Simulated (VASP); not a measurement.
Runs of VASP 6.6.1 on Rh. It takes space group P6_3/mmc (No. 194, hexagonal). Conventional cell: a = 2.731 Å, b = 2.731 Å, c = 4.428 Å, α = 90.00°, β = 90.00°, γ = 120.00°. Rh (site symmetry -6m2) has 12 Rh at 2.72 to 2.73 Å within 3.6 Å. This isn't the form of Rh at room conditions, which is fcc.

```tsv
k mesh	gap on the mesh (eV)	pressure (GPa)
7 × 7 × 4	none	-9.7
4 × 4 × 3	none	(a)
12 × 12 × 6	none	-8.9
6 × 6 × 3	none	-8.5
9 × 9 × 5	none	-8.9
```

Alike in all rows: task single point; level r2SCAN; potentials or basis VASP PAW PBE potentials, release 64 (Rh_pv); no spin polarisation; cell as given; cutoff (eV) 550; smearing methfessel-paxton 0.15 eV.

Task: Fill in the values left out.

Result: (a) -11.8.

Caveats: some runs use coarse meshes; the PAW data sets were made with another functional, which shifts forces and pressure a little; the cell stands under tension (at least some runs).

A k mesh can miss the band edges, and the runs leave out spin-orbit coupling on Rh.

A gap of «none» marks levels without a gap at the run's occupations.

Timing: 5 timed runs behind this (r2SCAN single point; inputs of 2 atoms) took 68 s to 3.4 min of wall time each (median 1.8 min), on one MPI rank of Intel Xeon 8259CL. Launch command: `mpirun -np 1 vasp_std > vasp.out`. The hosts were shared, so the times are rough.
